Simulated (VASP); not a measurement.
# CdS: G0W0 quasiparticle levels with PBE

CdS:

```xyz
4
Lattice="4.4085 0.0000 0.0000 -2.2043 3.8179 0.0000 0.0000 0.0000 5.7481" Properties=species:S:1:pos:R:3 pbc="T T T"
Cd    0.0000    2.5453    1.4370
Cd    2.2043    1.2726    4.3111
S     2.2043    1.2726    1.4370
S     0.0000    2.5453    4.3111
```

- Program: VASP 6.6.1
- Task: G0W0 quasiparticle levels
- Functional: PBE
- Potentials or basis: VASP PAW PBE potentials, release 64 (Cd_GW, S_GW)
- Cutoff: 500 eV
- k mesh: 3 × 3 × 2
- Occupations: gaussian, width 0.01 eV
- Spin: no spin polarisation
- Dipole correction: no
- GW scheme: G0W0
- GW iterations: 1
- Cutoff of the response function: 60
- Frequency points: 48
- Empty bands: 253
- Further INCAR settings: ALGO = EVGW0; EDIFF = 1e-08; NBANDS = 271

```yaml
Quasiparticle_gap: 1.57 eV
Least_direct_quasiparticle_gap: 1.89 eV
Band_gap_of_the_starting_levels_on_the_mesh: 0.97 eV
Least_direct_gap_of_the_starting_levels_on_the_mesh: 1.24 eV
```

Wall time 5.9 min on 1 thread of Intel(R) Xeon(R) Platinum 8559C (Emerald Rapids), on a shared host, peak memory 1.2 GiB.

Caveat: the k points lie up to 0.55 Å⁻¹ apart; bands, screening cutoff and mesh are small and nothing is extrapolated, so the quasiparticle values aren't converged.
